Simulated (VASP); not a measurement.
# MoSeS in VASP: single point with LDA

Aim: the single point of MoSeS with LDA.

All numbers are computed with VASP 6.6.1; they aren't measurements. Logs are shortened: lines on timing, memory, paths and dates and some standing lists are left out, and cuts for length are marked.

### 1 The cell of the first run

The cell holds a slab with vacuum, 3 atoms: a = 3.180 Å, b = 3.180 Å, c = 21.200 Å, α = 90.00°, β = 90.00°, γ = 120.00°.

### 2 Single point, LDA

Input file INCAR:

```
SYSTEM = MoSeS
PREC = Accurate ; ENCUT = 400
EDIFF = 1E-6 ; ISMEAR = 0
SIGMA = 0.04 ; LREAL = .FALSE.
LASPH = .TRUE. ; NELM = 120
ALGO = Normal ; ISIF = 2
LWAVE = .FALSE. ; LCHARG = .TRUE.
LDIPOL = .TRUE. ; IDIPOL = 3
DIPOL = 0.5 0.5 0.423 ; GGA = CA
LELF = .TRUE. ; LVHAR = .TRUE.
LVACPOTAV = .TRUE. ; NBANDS = 20
GGA_COMPAT = .FALSE. ; NELMDL = -8
```

Input file KPOINTS:

```
regular mesh
0
G
  12 12 1
  0 0 0
```

Input file POSCAR:

```
MoSeS
1.0
    3.1800744943      0.0000000000      0.0000000000
   -1.5900372472      2.7540252980      0.0000000000
    0.0000000000      0.0000000000     21.2000000000
S Mo Se
1 1 1
Direct
    0.6666666667      0.3333333333      0.3484957243
    0.3333333333      0.6666666667      0.4201740189
    0.6666666667      0.3333333333      0.5000335340
```

Potentials or basis: VASP PAW LDA potentials, release 64 (S, Mo_sv, Se).

The run is started by

```
$ cat potpaw_LDA.64/S/POTCAR potpaw_LDA.64/Mo_sv/POTCAR potpaw_LDA.64/Se/POTCAR > POTCAR
$ mpirun -np 1 vasp_std > vasp.out
```

OUTCAR:

```text
SYSTEM = MoSeS
   PREC = Accurate
   ENCUT = 400
   EDIFF = 1E-6
   ISMEAR = 0
   LREAL = .FALSE.
   LASPH = .TRUE.
   NELM = 120
   ISIF = 2
   GGA = CA
   NELMDL = -8

 ion  position               nearest neighbor table
   1  0.667  0.333  0.348-   2 2.38   2 2.38   2 2.38
   2  0.333  0.667  0.420-   1 2.38   1 2.38   1 2.38   3 2.50   3 2.50   3 2.50
   3  0.667  0.333  0.500-   2 2.50   2 2.50   2 2.50

  LATTYP: Found a hexagonal cell.
 ALAT       =     3.1800744943
 C/A-ratio  =     6.6665104978

  Lattice vectors:

 A1 = (   3.1800744943,   0.0000000000,   0.0000000000)
 A2 = (  -1.5900372472,   2.7540252980,   0.0000000000)
 A3 = (   0.0000000000,   0.0000000000,  21.2000000000)

Analysis of symmetry for initial positions (statically):
=====================================================================
 Subroutine PRICEL returns:
 Original cell was already a primitive cell.

 Routine SETGRP: Setting up the symmetry group for a
 hexagonal supercell.

 Subroutine GETGRP returns: Found  6 space group operations
 (whereof  6 operations were pure point group operations)
 out of a pool of 24 trial point group operations.

The static configuration has the point symmetry C_3v.

Analysis of symmetry for dynamics (positions and initial velocities):
=====================================================================
 Subroutine PRICEL returns:
 Original cell was already a primitive cell.

 Routine SETGRP: Setting up the symmetry group for a
 hexagonal supercell.

 Subroutine GETGRP returns: Found  6 space group operations
 (whereof  6 operations were pure point group operations)
 out of a pool of 24 trial point group operations.

The dynamic configuration has the point symmetry C_3v.

 Subroutine INISYM returns: Found  6 space group operations
 (whereof  6 operations are pure point group operations),
 and found     1 'primitive' translations

----------------------------------------------------------------------------------------

                                     Primitive cell

  volume of cell :     185.6697

  direct lattice vectors                    reciprocal lattice vectors
     3.180074494  0.000000000  0.000000000     0.314458042  0.181552435  0.000000000
    -1.590037247  2.754025298  0.000000000     0.000000000  0.363104871  0.000000000
[... 81 lines left out ...]
   EDIFF  = 0.1E-05   stopping-criterion for ELM
   LREAL  =      F    real-space projection
   EDIFFG = 0.1E-04   stopping-criterion for IOM
   NSW    =      0    number of steps for IOM
   IBRION =     -1    ionic relax: 0-MD 1-quasi-New 2-CG
   NFREE  =      0    steps in history (QN), initial steepest desc. (CG)
   ISIF   =      2    stress and relaxation
   ISYM   =      2    0-nonsym 1-usesym 2-fastsym
   POTIM  = 0.5000    time-step for ionic-motion
   TEBEG  =    0.0;   TEEND  =   0.0 temperature during run
   PSTRESS=    0.0 pullay stress
   NELECT =      26.0000    total number of electrons
   NUPDOWN=      -1.0000    fix difference up-down
   EMIN   =  10.00;   EMAX   =-10.00  energy-range for DOS
   EFERMI =   0.00;   METHOD = LEGACY
   ISMEAR =     0;   SIGMA  =   0.04  broadening in eV -4-tet -1-fermi 0-gaus
   EFERMI_NEDOS =   21; number of points for ismear=-14 and -15
   IALGO  =     38    algorithm
   IMIX   =      4    mixing-type and parameters
     AMIX     =   0.40;   BMIX     =  1.00
     AMIX_MAG =   1.60;   BMIX_MAG =  1.00
  volume/ion in A,a.u.               =      61.89       417.65
  Fermi-wavevector in a.u.,A,eV,Ry     =   0.850130  1.606514  9.833227  0.722722
  Thomas-Fermi vector in A             =   1.966060
   LORBIT       =      0    0 simple, 1 ext, 2 COOP (PROOUT), +10 PAW based schemes
   GGA     = CA    functional components
   LHFCALC =     F    Hartree Fock is set to
   AEXX    =    0.0000 exact exchange contribution
   IVDW    =     0    specifies the selected vdW correction
   LEPSILON=     F    determine dielectric tensor
   LRPA    =     F    only Hartree local field effects (RPA)
 non-spin polarized calculation
 Gauss-broadening in eV      SIGMA  =   0.04
  energy-cutoff  :      400.00
  volume of cell :      185.67
 maximum number of plane-waves:      3397
 NGX is ok and might be reduce to    24
   NGX = 11   NGY = 11   NGZ = 69

 number of electron      25.9999995 magnetization

 dipolmoment           0.000000      0.000000     -0.033936 electrons x Angstroem

 Free energy of the ion-electron system (eV)
  ---------------------------------------------------
  ext. energy  EPLUGINS =         0.00000000
  ---------------------------------------------------
  free energy    TOTEN  =       -23.41202439 eV

  energy without entropy =      -23.41202439  energy(sigma->0) =      -23.41202439

 E-fermi :  -1.7685     XC(G=0):  -3.8477

 val. band max:       -2.1467359222   @ k =   0.3333   0.3333   0.0000
 cond. band min:      -0.3934862725   @ k =   0.1667   0.1667   0.0000
 fundamental gap:      1.7532496497
 Fermi energy:        -1.7684893369

 k-point     1 :       0.0000    0.0000    0.0000
  band No.  band energies     occupation
      1     -62.5087      2.00000
      2     -36.9113      2.00000
      3     -36.6365      2.00000
      4     -36.6365      2.00000
      5     -16.5802      2.00000
      6     -15.1511      2.00000
[... 426 lines left out ...]
     19       5.0423      0.00000
     20       7.2442      0.00000

------------------------ aborting loop because EDIFF is reached ----------------------------------------

  FORCE on cell =-STRESS in cart. coord.  units (eV):
  Direction    XX          YY          ZZ          XY          YZ          ZX
  --------------------------------------------------------------------------------------
  -------------------------------------------------------------------------------------
  Total        0.0483887      0.0483887     -0.0136876     -0.0000000      0.0000000     -0.0000000
  in kB        0.4175551      0.4175551     -0.1181125     -0.0000000      0.0000000     -0.0000000
  external PRESSURE =       0.2389993 kB  Pullay stress =       0.0000000 kB

 VOLUME and BASIS-vectors are now :
 -----------------------------------------------------------------------------
  energy-cutoff  :      400.00
  volume of cell :      185.67
      direct lattice vectors                 reciprocal lattice vectors
     3.180074494  0.000000000  0.000000000     0.314458042  0.181552435  0.000000000
    -1.590037247  2.754025298  0.000000000     0.000000000  0.363104871  0.000000000
     0.000000000  0.000000000 21.200000000     0.000000000  0.000000000  0.047169811

 POSITION                                       TOTAL-FORCE (eV/Angst)
 -----------------------------------------------------------------------------------
      1.59004      0.91801      7.38811         0.000000      0.000000     -0.009205
     -0.00000      1.83602      8.90769        -0.000000     -0.000000     -0.030693
      1.59004      0.91801     10.60071        -0.000000      0.000000      0.039898
 -----------------------------------------------------------------------------------
    total drift:                                0.000000     -0.000000      0.000412

  FREE ENERGIE OF THE ION-ELECTRON SYSTEM (eV)
  ---------------------------------------------------
  free  energy   TOTEN  =       -23.4120243884 eV

  energy  without entropy=      -23.4120243884  energy(sigma->0) =      -23.41202439

 vacuum level on the upper side and lower side of the slab         3.389         4.090
```

OSZICAR:

```text
N       E                     dE             d eps       ncg     rms          rms(c)
DAV:   1     0.131417821566E+03    0.13142E+03   -0.12322E+04  1040   0.839E+02
DAV:   2    -0.154537040532E+02   -0.14687E+03   -0.14357E+03  1040   0.214E+02
DAV:   3    -0.245071177308E+02   -0.90534E+01   -0.89788E+01   932   0.478E+01
DAV:   4    -0.246661923364E+02   -0.15907E+00   -0.15887E+00  1000   0.687E+00
[... 16 lines left out ...]
DAV:  21    -0.234119969434E+02   -0.56089E-04   -0.18802E-06   728   0.451E-03    0.381E-03
DAV:  22    -0.234120112658E+02   -0.14322E-04   -0.33612E-07   768   0.251E-03    0.197E-03
DAV:  23    -0.234120211380E+02   -0.98722E-05   -0.23198E-07   668   0.184E-03    0.551E-04
DAV:  24    -0.234120236238E+02   -0.24859E-05   -0.12984E-07   684   0.119E-03    0.570E-04
DAV:  25    -0.234120243884E+02   -0.76458E-06   -0.14170E-08   564   0.511E-04
   1 F= -.23412024E+02 E0= -.23412024E+02  d E =-.459148E-42
```

It took 1.9 min on 1 thread of Intel Xeon 8481C, shared host; peak memory 0.24 GiB.

What came out:

```
Free energy            : -23.4120 eV
Largest force          : 0.040 eV/Å
Band gap on the k mesh : 1.75 eV (least direct gap 1.77 eV)
```

Forces on the atoms (eV/Å):
```
S    0.000  0.000 -0.009
Mo   0.000  0.000 -0.031
Se   0.000  0.000  0.040
```
